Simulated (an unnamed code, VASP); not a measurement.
Two plane-wave programs on Sr3Ta2O

INCAR

```
PREC     = Accurate       # precision mode
ENCUT    = 520            # plane-wave cutoff, eV
EDIFF    = 1E-6           # SCF threshold, eV
ISMEAR   = 0              # smearing method
SIGMA    = 0.1            # smearing width, eV
LREAL    = False          # projectors in reciprocal space
LASPH    = True           # aspherical terms in the spheres
NELM     = 150            # most SCF steps
ALGO     = Normal         # electronic algorithm
ISIF     = 2              # what is computed and relaxed
LWAVE    = False          # write WAVECAR
LCHARG   = False          # write CHGCAR
ISPIN    = 2              # spin polarisation
MAGMOM   = 0 0 0 1 1 0    # initial moments
LORBIT   = 11             # projections on sites
LMAXMIX  = 4              # l up to which the mixer works
GGA      = PE             # functional
NBANDS   = 42             # bands
```

KPOINTS

```
regular mesh
0
Gamma
  6 6 2
```

POSCAR

```
Sr3Ta2O
1.0
    4.3003540900      0.0000000000      0.0000000000
   -2.1501770400      3.7242158900      0.0000000000
    0.0000000000      0.0000000000      9.0325171700
Sr Ta O
3 2 1
Direct
    0.0000000000      0.0000000000      0.5000000000
    0.3333333300      0.6666666700      0.0000000000
    0.3333333300      0.6666666700      0.5000000000
    0.6666666700      0.3333333300      0.2478670000
    0.6666666700      0.3333333300      0.7521330000
    0.0000000000      0.0000000000      0.0000000000
```

Input for the unnamed code:

```yaml
crystal:
  lattice:
    - [4.30035409, 0.0, 0.0]
    - [-2.15017704, 3.72421589, 0.0]
    - [0.0, 0.0, 9.03251717]
  atoms:
    - { symbol: Sr, position: [0.0, 0.0, 0.5] }
    - { symbol: Sr, position: [0.33333333, 0.66666667, 0.0] }
    - { symbol: Sr, position: [0.33333333, 0.66666667, 0.5] }
    - { symbol: Ta, position: [0.66666667, 0.33333333, 0.247867], spin: 1.0 }
    - { symbol: Ta, position: [0.66666667, 0.33333333, 0.752133], spin: 1.0 }
    - { symbol: O, position: [0.0, 0.0, 0.0] }
basis:
  ecutwfc: 420
kpoints:
  mp_grid: { grid: [6, 6, 2] }
hamiltonian:
  xc: pbe
scf:
  occupations: { method: gaussian, width: 0.1 }
  lower_state_search: "off"
output:
  forces: true
  stress: true
  eigenvalues: true
  populations: true
magnetization:
  spin_polarized: true
```

Change from the starting cell: species swapped into the Eu2Si3Au type (P-6m2, No. 187).

Alike in both runs: task single point; functional PBE; k mesh 6 × 6 × 2; occupations gaussian, width 0.1 eV; collinear spin.

|  | VASP | unnamed code |
| --- | --- | --- |
| version | VASP 6.6.1 | unnamed code |
| potentials or method | VASP PAW PBE potentials, release 64 (Sr_sv, Ta_pv, O) | scalar-relativistic, plane waves, PAW |
| plane-wave cutoff (eV) | 520 | 420 |
| valence electrons in the cell | 58 | 62 |

|  | VASP | unnamed code | unnamed code less VASP |
| --- | --- | --- | --- |
| gap on the k mesh at the Fermi level (eV) | none | none | - |
| pressure (GPa) | 8.4 | 7.7 | -0.64 |
| traceless stress, the component that is largest in VASP (GPa) | -6.64 | -6.12 | +0.518 |
| rms of the force components (eV/Å) | 0.105 | 0.110 | +0.0049 |
| net moment per atom (μB) | 0.70 | 0.71 | +0.006 |
| size of the moment on the site where the two differ most (μB) | 1.29 | 1.51 | +0.215 |

Site moments also hang on the region over which each program counts them. Atom by atom the forces differ by 0.005 eV/Å (rms over components). A gap of «none» marks a metal or a gap that the smearing closes. With one functional, cell and mesh, what is left measures potentials, basis and numerics. VASP's potentials hold 58 valence electrons a cell and the unnamed code's 62, so a difference there can come from the potentials and not from the codes.

Neither program's run includes spin-orbit coupling.

How long it took:

- unnamed code: 25 s of wall time on 1 thread of an Intel Xeon Platinum 8375C (Ice Lake), started by `dft run input.yaml --threads 1 --pin off --max-ram 2560MiB --backend cpu --events-out ev --progress --plain --runs-dir out`.

Each time is that of a single run on a host shared with other jobs, which can slow it. A time includes anything else that the run computed. The unnamed code was a development build. These times show the scale of the cost.
